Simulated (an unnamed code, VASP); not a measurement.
One calculation of YN, two programs

The input INCAR:

```
SYSTEM = YN
ALGO = Normal
EDIFF = 1E-8
ENCUT = 520
GGA = PE
GGA_COMPAT = .FALSE.
ISIF = 2
ISMEAR = -1
LASPH = .TRUE.
LCHARG = .FALSE.
LEFG = .TRUE.
LREAL = .FALSE.
LWAVE = .FALSE.
NBANDS = 15
NELM = 120
PREC = Accurate
SIGMA = 0.08
```

File KPOINTS:

```
k-points
0
G
  12 12 12
  0 0 0
```

The input POSCAR:

```
YN
1.0
    0.0000000000      2.6910906138      2.6910906138
    2.6910906138      0.0000000000      2.6910906138
    2.6910906138      2.6910906138      0.0000000000
Y N
1 1
Direct
    0.0000000000      0.0000000000      0.0000000000
    0.2500000000      0.2500000000      0.2500000000
```

Input for the unnamed code:

```yaml
crystal:
  lattice:
    - [0.0, 2.6910906138, 2.6910906138]
    - [2.6910906138, 0.0, 2.6910906138]
    - [2.6910906138, 2.6910906138, 0.0]
  atoms:
    - { symbol: "Y", position: [0.0, 0.0, 0.0] }
    - { symbol: "N", position: [0.25, 0.25, 0.25] }
kpoints:
  mp_grid: { grid: [12, 12, 12] }
scf:
  occupations: { method: fermi_dirac, width: 0.08 }
hamiltonian:
  xc: pbe
  pseudopotentials: { kind: all_electron, datasets: crystal }
output:
  forces: true
  stress: true
  eigenvalues: true
  efg: { contact_densities: true }
```

Change from the starting cell: volume scaled by 1.06, crystal datasets.

Alike in both runs: task electric field gradients; functional PBE; k mesh 12 × 12 × 12; occupations fermi-dirac, width 0.08 eV; no spin polarisation.

|  | VASP | unnamed code |
| --- | --- | --- |
| version | VASP 6.6.1 | unnamed code |
| potentials or method | VASP PAW PBE potentials, release 64 (Y_sv, N), cutoff 520 eV | all-electron PAW with datasets made for the crystal, scalar-relativistic |

|  | VASP | unnamed code | unnamed code less VASP |
| --- | --- | --- | --- |
| pressure (GPa) | -5.9 | -5.8 | +0.12 |

The unnamed code ran all-electron here, and VASP with PAW potentials.
